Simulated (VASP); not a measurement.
# MgAg2SnSe4: single point with PBE

MgAg2SnSe4:

```
Ag Mg Sn Se
1.0
    -3.05048    3.05048    5.89169
     3.05048   -3.05048    5.89169
     3.05048    3.05048   -5.89169
Ag Mg Sn Se
2 1 1 4
Direct
  0.00000 0.00000 0.00000
  0.75000 0.25000 0.50000
  0.25000 0.75000 0.50000
  0.50000 0.50000 0.00000
  0.13795 0.62160 0.01005
  0.37840 0.38845 0.51635
  0.61155 0.12790 0.98995
  0.87210 0.86205 0.48365
```

```json
{"Program": "VASP 6.6.1", "Task": "single point", "Functional": "PBE", "Potentials or basis": "VASP PAW PBE potentials, release 64 (Ag, Mg, Sn_d, Se)", "Cutoff": "520 eV", "k mesh": "6 × 6 × 6", "Occupations": "fermi-dirac, width 0.02 eV", "Spin": "no spin polarisation", "Dipole correction": "no", "Further INCAR settings": "ALGO = Normal; EDIFF = 1e-07; NBANDS = 41"}
```

| Property | Result |
| --- | --- |
| Pressure | 1.5 GPa |
| Largest force | 0.227 eV/Å |
| Band gap on the k mesh | 0.36 eV |

Forces on the atoms (eV/Å):
```
Ag   0.000  0.000  0.000
Ag   0.000  0.000  0.000
Mg   0.000  0.000  0.000
Sn   0.000  0.000  0.000
Se   0.108 -0.166 -0.110
Se  -0.166 -0.108  0.110
Se  -0.108  0.166 -0.110
Se   0.166  0.108  0.110
```

Levels at points of the mesh, in eV from the valence-band top:
```tsv
k point	band 27	band 28	band 29	band 30	band 31	band 32	band 33	band 34	band 35	band 36
(0.00, 0.00, 0.00)	-1.60	-1.60	-0.17	-0.17	0.00	0.36	2.43	3.29	4.13	4.13
(0.50, 0.00, 0.00)	-1.47	-1.31	-1.04	-0.90	-0.36	1.84	3.39	3.40	4.41	4.58
(0.50, 0.50, 0.00)	-1.13	-0.78	-0.61	-0.39	-0.34	1.05	2.82	2.95	4.22	4.53
(0.50, 0.50, 0.50)	-1.25	-1.10	-1.10	-0.76	-0.76	1.74	2.61	2.61	2.90	3.53
```

It took 8 min on 1 thread of Intel(R) Xeon(R) Platinum 8259CL CPU @ 2.50GHz (Skylake/Cascade Lake) (shared host), peak memory 0.62 GiB.

Caveat: semilocal functionals underestimate gaps, and a narrow one can read as zero; spin-orbit coupling is left out, which moves the levels of the heavy elements.
